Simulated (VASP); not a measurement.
Input of a VASP 6.6.1 run:

The input INCAR:

```
SYSTEM = MoS2
ALGO = Normal ; EDIFF = 1E-6
ENCUT = 500 ; GGA = PE
GGA_COMPAT = .False. ; ISIF = 2
ISMEAR = -1 ; ISPIN = 2
LASPH = .True. ; LCHARG = .False.
LMAXMIX = 4 ; LORBIT = 11
LREAL = .False. ; LWAVE = .False.
MAGMOM = 2 2 0 0 0 0 ; NBANDS = 39
NELM = 200 ; PREC = Accurate
SIGMA = 0.02
```

File KPOINTS:

```
k-points
0
Gamma
  16 16 4
  0 0 0
```

File POSCAR:

```
MoS2
1.0
    3.2015842624      0.0000000000      0.0000000000
   -1.6007921312      2.7726533036      0.0000000000
    0.0000000000      0.0000000000     12.7757486649
Mo S
2 4
Direct
    0.3333333333      0.6666666667      0.2500000000
    0.6666666667      0.3333333333      0.7500000000
    0.3333333333      0.6666666667      0.6283844539
    0.6666666667      0.3333333333      0.1283844539
    0.3333333333      0.6666666667      0.8716155461
    0.6666666667      0.3333333333      0.3716155461
```

Potentials or basis: VASP PAW PBE potentials, release 64 (Mo_sv, S).

Launch:

```bash
$ cat potpaw_PBE.64/Mo_sv/POTCAR potpaw_PBE.64/S/POTCAR > POTCAR
$ mpirun -np 1 vasp_std > vasp.out
```

(1) Predict the pressure.

(2) What does it give for the net moment?

## Answers

(1) -0.3 GPa.

(2) 0.00 μB per cell.

Caveat: this functional lacks dispersion, which binds layers or chains, so the pressure and a relaxed spacing across them are unreliable.

The PBE single point behind this (6 atoms in its input) needed 15 min of wall time on one MPI rank of virtual AMD Turin. The host was shared with other jobs, which can slow a run.
